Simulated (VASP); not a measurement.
A run of VASP 6.6.1 is set up as follows.

File INCAR:

```
SYSTEM = PbC
PREC = Accurate
ENCUT = 600
EDIFF = 1E-6
ISMEAR = 0
SIGMA = 0.2
LREAL = .FALSE.
LASPH = .TRUE.
NELM = 120
ALGO = Normal
ISIF = 2
LWAVE = .FALSE.
LCHARG = .FALSE.
GGA = PE
NBANDS = 16
GGA_COMPAT = .FALSE.
```

File KPOINTS:

```
Automatic mesh
0
G
  6 6 5
  0 0 0
```

File POSCAR:

```
PbC
1.0
    3.2777833360      0.0000000000      0.0000000000
    0.0000000000      3.2777833360      0.0000000000
    0.0000000000      0.0000000000      3.2598443004
Pb C
1 1
Direct
    0.0000000000      0.0000000000      0.0000000000
    0.5000000000      0.5000000000      0.5000000000
```

Potentials or basis: VASP PAW PBE potentials, release 64 (Pb_d, C).

Run with:

```bash
$ cat potpaw_PBE.64/Pb_d/POTCAR potpaw_PBE.64/C/POTCAR > POTCAR
$ mpirun -np 1 vasp_std > vasp.out
```

Q: Estimate the band gap on the k mesh.

A: Zero (bands 9 and 10 overlap by 2.25 eV).

Q: Predict the pressure.

A: -0.2 GPa.

Caveat: the k points lie up to 0.39 Å⁻¹ apart, too coarse for converged energies and pressures of a metal; spin-orbit coupling is left out, which moves the levels of the heavy elements.

The PBE single point behind this (2 atoms in its input) needed 13 s of wall time on one MPI rank of Intel Xeon (Emerald Rapids). The host was shared with other jobs.
